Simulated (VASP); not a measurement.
# CsSnBr3 (Pm-3m) in VASP: single point with PBEsol

Aim: the single point of CsSnBr3 with PBEsol.

Program: VASP 6.6.1. These are calculated values, not measurements. Logs are shortened: lines on timing, memory, paths and dates and some standing lists are left out, and cuts for length are marked.

**1. The cell of the first run**

The structure is cubic, space group Pm-3m (No. 221). Conventional cell: a = 5.763 Å, b = 5.763 Å, c = 5.763 Å, α = 90.00°, β = 90.00°, γ = 90.00°. Within 5.3 Å of Cs (site symmetry m-3m) lie 12 Br at 4.07 Å and 8 Sn at 4.99 Å. Sn (site symmetry m-3m) has 6 Br at 2.88 Å within 3.8 Å. Within 3.8 Å of Br (site symmetry 4/mmm) lie 2 Sn at 2.88 Å.

**2. Single point, PBEsol**

Input file INCAR:

```
PREC = Accurate
ENCUT = 500
EDIFF = 1E-6
ISMEAR = 0
SIGMA = 0.02
LREAL = F
LASPH = T
NELM = 120
ALGO = Normal
ISIF = 2
LWAVE = F
LCHARG = F
GGA = PS
NBANDS = 30
GGA_COMPAT = F
```

Input file KPOINTS:

```
regular mesh
0
Gamma
  4 4 4
```

Input file POSCAR:

```
CsSnBr3
1.0
    5.7627698348      0.0000000000      0.0000000000
    0.0000000000      5.7627698348      0.0000000000
    0.0000000000      0.0000000000      5.7627698348
Cs Sn Br
1 1 3
Direct
    0.0000000000      0.0000000000      0.0000000000
    0.5000000000      0.5000000000      0.5000000000
    0.5000000000      0.0000000000      0.5000000000
    0.5000000000      0.5000000000      0.0000000000
    0.0000000000      0.5000000000      0.5000000000
```

Potentials or basis: VASP PAW PBE potentials, release 64 (Cs_sv, Sn_d, Br).

The run is started by

```console
> cat potpaw_PBE.64/Cs_sv/POTCAR potpaw_PBE.64/Sn_d/POTCAR potpaw_PBE.64/Br/POTCAR > POTCAR
> mpirun -np 1 vasp_std > vasp.out
```

OUTCAR:

```text
PREC = Accurate
   ENCUT = 500
   EDIFF = 1E-6
   ISMEAR = 0
   LREAL = F
   LASPH = T
   NELM = 120
   ISIF = 2
   GGA = PS

 ion  position               nearest neighbor table
   1  0.000  0.000  0.000-
   2  0.500  0.500  0.500-   3 2.88   4 2.88   5 2.88   4 2.88   3 2.88   5 2.88
   3  0.500  0.000  0.500-   2 2.88   2 2.88
   4  0.500  0.500  0.000-   2 2.88   2 2.88
   5  0.000  0.500  0.500-   2 2.88   2 2.88

  LATTYP: Found a simple cubic cell.
 ALAT       =     5.7627698348

  Lattice vectors:

 A1 = (   5.7627698348,   0.0000000000,   0.0000000000)
 A2 = (   0.0000000000,   5.7627698348,   0.0000000000)
 A3 = (   0.0000000000,   0.0000000000,   5.7627698348)

Analysis of symmetry for initial positions (statically):
=====================================================================
 Subroutine PRICEL returns:
 Original cell was already a primitive cell.

 Routine SETGRP: Setting up the symmetry group for a
 simple cubic supercell.

 Subroutine GETGRP returns: Found 48 space group operations
 (whereof 48 operations were pure point group operations)
 out of a pool of 48 trial point group operations.

The static configuration has the point symmetry O_h .

Analysis of symmetry for dynamics (positions and initial velocities):
=====================================================================
 Subroutine PRICEL returns:
 Original cell was already a primitive cell.

 Routine SETGRP: Setting up the symmetry group for a
 simple cubic supercell.

 Subroutine GETGRP returns: Found 48 space group operations
 (whereof 48 operations were pure point group operations)
 out of a pool of 48 trial point group operations.

The dynamic configuration has the point symmetry O_h .

 Subroutine INISYM returns: Found 48 space group operations
 (whereof 48 operations are pure point group operations),
 and found     1 'primitive' translations

----------------------------------------------------------------------------------------

                                     Primitive cell

  volume of cell :     191.3788

  direct lattice vectors                    reciprocal lattice vectors
     5.762769835  0.000000000  0.000000000     0.173527666  0.000000000  0.000000000
     0.000000000  5.762769835  0.000000000     0.000000000  0.173527666  0.000000000
     0.000000000  0.000000000  5.762769835     0.000000000  0.000000000  0.173527666

  length of vectors
     5.762769835  5.762769835  5.762769835     0.173527666  0.173527666  0.173527666

  position of ions in fractional coordinates (direct lattice)
     0.000000000  0.000000000  0.000000000
     0.500000000  0.500000000  0.500000000
     0.500000000  0.000000000  0.500000000
     0.500000000  0.500000000  0.000000000
     0.000000000  0.500000000  0.500000000

  ion indices of the primitive-cell ions
   primitive index   ion index
                 1           1
                 2           2
                 3           3
                 4           4
                 5           5

----------------------------------------------------------------------------------------

 KPOINTS: regular mesh

Automatic generation of k-mesh.
 Grid dimensions read from file:
 generate k-points for:    4    4    4

 Generating k-lattice:

  Cartesian coordinates                     Fractional coordinates (reciprocal lattice)
     0.043381917  0.000000000  0.000000000     0.250000000  0.000000000  0.000000000
     0.000000000  0.043381917  0.000000000     0.000000000  0.250000000  0.000000000
     0.000000000  0.000000000  0.043381917     0.000000000  0.000000000  0.250000000

  Length of vectors
     0.043381917  0.043381917  0.043381917

  Shift w.r.t. Gamma in fractional coordinates (k-lattice)
     0.000000000  0.000000000  0.000000000

 Subroutine IBZKPT returns following result:
 ===========================================

 Found     10 irreducible k-points:

 Following reciprocal coordinates:
            Coordinates               Weight
  0.000000  0.000000  0.000000      1.000000
  0.250000  0.000000  0.000000      6.000000
  0.500000  0.000000  0.000000      3.000000
  0.250000  0.250000  0.000000     12.000000
  0.500000  0.250000  0.000000     12.000000
  0.500000  0.500000  0.000000      3.000000
  0.250000  0.250000  0.250000      8.000000
  0.500000  0.250000  0.250000     12.000000
  0.500000  0.500000  0.250000      6.000000
  0.500000  0.500000  0.500000      1.000000
   k-points           NKPTS =     10   k-points in BZ     NKDIM =     10   number of bands    NBANDS=     30
   number of dos      NEDOS =    301   number of ions     NIONS =      5
   total plane-waves  NPLWV =  74088
   dimension x,y,z NGX =    42 NGY =   42 NGZ =   42
   dimension x,y,z NGXF=    84 NGYF=   84 NGZF=   84
   ions per type =               1   1   3
   NGX,Y,Z   is equivalent  to a cutoff of  12.12, 12.12, 12.12 a.u.
   NGXF,Y,Z  is equivalent  to a cutoff of  24.23, 24.23, 24.23 a.u.
 SYSTEM =  unknown system
   PREC   = accura    normal or accurate (medium, high low for compatibility)
   ISTART =      0    job   : 0-new  1-cont  2-samecut
   ICHARG =      2    charge: 1-file 2-atom 10-const
   ISPIN  =      1    spin polarized calculation?
   LNONCOLLINEAR =      F non collinear calculations
   LSORBIT =      F    spin-orbit coupling
   LASPH  =      T    aspherical Exc in radial PAW
   ENCUT  =  500.0 eV  36.75 Ry    6.06 a.u.  10.51 10.51 10.51*2*pi/ulx,y,z
   NELM   =    120;   NELMIN=  2; NELMDL= -5     # of ELM steps
   EDIFF  = 0.1E-05   stopping-criterion for ELM
   LREAL  =      F    real-space projection
   EDIFFG = 0.1E-04   stopping-criterion for IOM
   NSW    =      0    number of steps for IOM
   IBRION =     -1    ionic relax: 0-MD 1-quasi-New 2-CG
   NFREE  =      0    steps in history (QN), initial steepest desc. (CG)
   ISIF   =      2    stress and relaxation
   ISYM   =      2    0-nonsym 1-usesym 2-fastsym
   POTIM  = 0.5000    time-step for ionic-motion
   TEBEG  =    0.0;   TEEND  =   0.0 temperature during run
   PSTRESS=    0.0 pullay stress
   NELECT =      44.0000    total number of electrons
   NUPDOWN=      -1.0000    fix difference up-down
   EMIN   =  10.00;   EMAX   =-10.00  energy-range for DOS
   EFERMI =   0.00;   METHOD = LEGACY
   ISMEAR =     0;   SIGMA  =   0.02  broadening in eV -4-tet -1-fermi 0-gaus
   EFERMI_NEDOS =   21; number of points for ismear=-14 and -15
   IALGO  =     38    algorithm
   IMIX   =      4    mixing-type and parameters
     AMIX     =   0.40;   BMIX     =  1.00
     AMIX_MAG =   1.60;   BMIX_MAG =  1.00
  volume/ion in A,a.u.               =      38.28       258.30
  Fermi-wavevector in a.u.,A,eV,Ry     =   1.002908  1.895221 13.685074  1.005825
  Thomas-Fermi vector in A             =   2.135426
   LORBIT       =      0    0 simple, 1 ext, 2 COOP (PROOUT), +10 PAW based schemes
   GGA     = PS    functional components
   LHFCALC =     F    Hartree Fock is set to
   AEXX    =    0.0000 exact exchange contribution
   IVDW    =     0    specifies the selected vdW correction
   LEPSILON=     F    determine dielectric tensor
   LRPA    =     F    only Hartree local field effects (RPA)
 non-spin polarized calculation
 Gauss-broadening in eV      SIGMA  =   0.02
  energy-cutoff  :      500.00
  volume of cell :      191.38
 maximum number of plane-waves:      4945
   NGX = 21   NGY = 21   NGZ = 21

 number of electron      44.0000000 magnetization

 Free energy of the ion-electron system (eV)
  ---------------------------------------------------
  ext. energy  EPLUGINS =         0.00000000
  ---------------------------------------------------
  free energy    TOTEN  =       -16.74756851 eV

  energy without entropy =      -16.74756851  energy(sigma->0) =      -16.74756851

 E-fermi :   2.6701     XC(G=0):  -8.0084

 val. band max:        2.5712473419   @ k =   0.5000   0.5000   0.5000
 cond. band min:       2.7697181068   @ k =   0.5000   0.5000   0.5000
 fundamental gap:      0.1984707649
 Fermi energy:         2.6700656728

 k-point     1 :       0.0000    0.0000    0.0000
  band No.  band energies     occupation
      1     -19.8811      2.00000
      2     -19.7083      2.00000
      3     -19.7083      2.00000
      4     -19.6708      2.00000
      5     -19.6708      2.00000
      6     -19.6708      2.00000
[... 22 lines left out ...]
     29       7.4831      0.00000
     30       7.4831      0.00000

 k-point     2 :       0.2500    0.0000    0.0000
  band No.  band energies     occupation
      1     -19.8803      2.00000
      2     -19.7083      2.00000
      3     -19.7043      2.00000
      4     -19.6709      2.00000
      5     -19.6709      2.00000
      6     -19.6708      2.00000
[... 22 lines left out ...]
     29       6.5237      0.00000
     30       7.4279      0.00000

 k-point     3 :       0.5000    0.0000    0.0000
  band No.  band energies     occupation
      1     -19.8795      2.00000
      2     -19.7083      2.00000
      3     -19.7004      2.00000
      4     -19.6711      2.00000
      5     -19.6711      2.00000
      6     -19.6708      2.00000
[... 22 lines left out ...]
     29       6.8566      0.00000
     30       7.3325      0.00000

 k-point     4 :       0.2500    0.2500    0.0000
  band No.  band energies     occupation
      1     -19.8796      2.00000
      2     -19.7063      2.00000
      3     -19.7023      2.00000
      4     -19.6711      2.00000
      5     -19.6709      2.00000
      6     -19.6709      2.00000
[... 154 lines left out ...]
     29       7.2491      0.00000
     30       7.2734      0.00000

 k-point     9 :       0.5000    0.5000    0.2500
  band No.  band energies     occupation
      1     -19.8777      2.00000
      2     -19.7003      2.00000
      3     -19.6963      2.00000
      4     -19.6713      2.00000
      5     -19.6712      2.00000
      6     -19.6712      2.00000
[... 22 lines left out ...]
     29       6.9059      0.00000
     30       7.5040      0.00000

 k-point    10 :       0.5000    0.5000    0.5000
  band No.  band energies     occupation
      1     -19.8770      2.00000
      2     -19.6963      2.00000
      3     -19.6963      2.00000
      4     -19.6713      2.00000
      5     -19.6713      2.00000
      6     -19.6713      2.00000
[... 22 lines left out ...]
     29       6.6121      0.00000
     30       7.9695      0.00000

------------------------ aborting loop because EDIFF is reached ----------------------------------------

  FORCE on cell =-STRESS in cart. coord.  units (eV):
  Direction    XX          YY          ZZ          XY          YZ          ZX
  --------------------------------------------------------------------------------------
  -------------------------------------------------------------------------------------
  Total        0.2799552      0.2799552      0.2799552     -0.0000000      0.0000000      0.0000000
  in kB        2.3437173      2.3437173      2.3437173     -0.0000000      0.0000000      0.0000000
  external PRESSURE =       2.3437173 kB  Pullay stress =       0.0000000 kB

 VOLUME and BASIS-vectors are now :
 -----------------------------------------------------------------------------
  energy-cutoff  :      500.00
  volume of cell :      191.38
      direct lattice vectors                 reciprocal lattice vectors
     5.762769835  0.000000000  0.000000000     0.173527666  0.000000000  0.000000000
     0.000000000  5.762769835  0.000000000     0.000000000  0.173527666  0.000000000
     0.000000000  0.000000000  5.762769835     0.000000000  0.000000000  0.173527666

 POSITION                                       TOTAL-FORCE (eV/Angst)
 -----------------------------------------------------------------------------------
      0.00000      0.00000      0.00000         0.000000      0.000000      0.000000
      2.88138      2.88138      2.88138         0.000000      0.000000      0.000000
      2.88138      0.00000      2.88138         0.000000      0.000000      0.000000
      2.88138      2.88138      0.00000         0.000000      0.000000      0.000000
      0.00000      2.88138      2.88138         0.000000      0.000000      0.000000
 -----------------------------------------------------------------------------------
    total drift:                                0.000000     -0.000000     -0.000000

  FREE ENERGIE OF THE ION-ELECTRON SYSTEM (eV)
  ---------------------------------------------------
  free  energy   TOTEN  =       -16.7475685106 eV

  energy  without entropy=      -16.7475685106  energy(sigma->0) =      -16.74756851
```

Run time: 39 s. Hardware: 1 thread of Intel Xeon Platinum 8488C (Sapphire Rapids), shared host; peak memory 0.28 GiB.

What came out:

| Property | Result |
| --- | --- |
| Free energy | -16.7476 eV |
| Pressure | 0.2 GPa |
| Band gap on the k mesh | 0.20 eV |

Caveat: semilocal functionals underestimate gaps, and a narrow one can read as zero; the PAW data sets were made with another functional, which shifts forces and pressure a little; spin-orbit coupling is left out, which moves the levels of the heavy elements. A k mesh can miss the band edges.
